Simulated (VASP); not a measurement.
Set up this calculation in VASP 6.6.1, as the native input.

```yaml
Task: single point
Functional: PBE
Potentials_or_basis: VASP PAW PBE potentials, release 64 (V_sv)
Cutoff: 500 eV
k_mesh: 10 × 10 × 10
Occupations: gaussian, width 0.1 eV
Spin: no spin polarisation
Dipole_correction: no
Further_INCAR_settings: ALGO = Normal; EDIFF = 1e-06; NBANDS = 12
```

The structure of V lies in POSCAR:

```
V
1.0
   -1.5006654680      1.5006654680      1.5006654680
    1.5006654680     -1.5006654680      1.5006654680
    1.5006654680      1.5006654680     -1.5006654680
V
1
Direct
    0.0000000000      0.0000000000      0.0000000000
```

One way to write it, as run:

INCAR

```
  PREC = Accurate
  ENCUT = 500
  EDIFF = 1E-6
  ISMEAR = 0
  SIGMA = 0.1
  LREAL = F
  LASPH = T
  NELM = 120
  ALGO = Normal
  ISIF = 2
  LWAVE = F
  LCHARG = F
  GGA = PE
  NBANDS = 12
  GGA_COMPAT = F
```

KPOINTS

```
Automatic mesh
0
Gamma
  10 10 10
```

Potentials or basis: VASP PAW PBE potentials, release 64 (V_sv).

Launch:

```console
$ cat potpaw_PBE.64/V_sv/POTCAR > POTCAR
$ mpirun -np 1 vasp_std > vasp.out
```

Results of the run:

| Item | Value |
| --- | --- |
| Pressure | 0.3 GPa |
| Band gap on the k mesh | zero (an odd number of electrons rules out a gap without spin polarisation) |

It took 11 s on 1 thread of Intel Xeon 8481C, with other jobs on the host, peak memory 0.13 GiB.
